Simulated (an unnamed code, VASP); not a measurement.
One calculation of CuSi15, two programs

```
CELL_PARAMETERS angstrom
0.00000 5.43700 5.43700
5.43700 0.00000 5.43700
5.43700 5.43700 0.00000
ATOMIC_POSITIONS crystal
Cu 0.00000 0.00000 0.00000
Si 0.00027 0.00027 0.49973
Si 0.00027 0.49973 0.00027
Si 0.00027 0.49973 0.49973
Si 0.49973 0.00027 0.00027
Si 0.49973 0.00027 0.49973
Si 0.49973 0.49973 0.00027
Si 0.50000 0.50000 0.50000
Si 0.12355 0.12355 0.12355
Si 0.12355 0.12355 0.62935
Si 0.12355 0.62935 0.12355
Si 0.12496 0.62501 0.62501
Si 0.62935 0.12355 0.12355
Si 0.62501 0.12496 0.62501
Si 0.62501 0.62501 0.12496
Si 0.62501 0.62501 0.62501
```

Alike in both runs: task single point; functional PBEsol; k mesh 3 × 3 × 3; occupations gaussian, width 0.05 eV; collinear spin; Hubbard terms Cu d U = 5.0 eV.

```csv
,VASP,unnamed code
version,VASP 6.6.1,unnamed code
potentials or method,"VASP PAW PBE potentials, release 64 (Cu, Si)","scalar-relativistic, plane waves, PAW"
plane-wave cutoff (eV),520,420
valence electrons in the cell,71,79
```

```csv
,VASP,unnamed code,unnamed code less VASP
gap on the k mesh at the Fermi level (eV),none,none,-
pressure (GPa),-1.2,-1.1,+0.01
rms of the force components (eV/Å),0.020,0.001,-0.0191
net moment per atom (μB),0.00,0.00,0.000
```

VASP's potentials were made for PBE, not for PBEsol. The programs project onto different local orbitals, so the same U acts differently, and such runs can settle in different states. Atom by atom the forces differ by 0.021 eV/Å (rms over components). A gap of «none» marks a metal or a gap that the smearing closes. VASP's potentials hold 71 valence electrons a cell and the unnamed code's 79, so a difference there can come from the potentials and not from the codes. The unnamed code's warnings: filled band counts differ across k points, seeded moment not kept.

Time and hardware:

|  | VASP | unnamed code |
| --- | --- | --- |
| wall time | not given | 8.3 s |
| run on | 1 core | 4 threads |
| processor | virtual AMD Turin | Intel Xeon Platinum 8559C (Emerald Rapids) |
| launch command | `mpirun -np 1 vasp_std > vasp.out` | `dft run input.yaml --threads 4 --pin off --max-ram 8192MiB --backend cpu --events-out ev --progress --plain --runs-dir out` |

Each time is that of a single run on a host shared with other jobs, which can slow it. A time includes anything else that the run computed. The unnamed code was a development build.
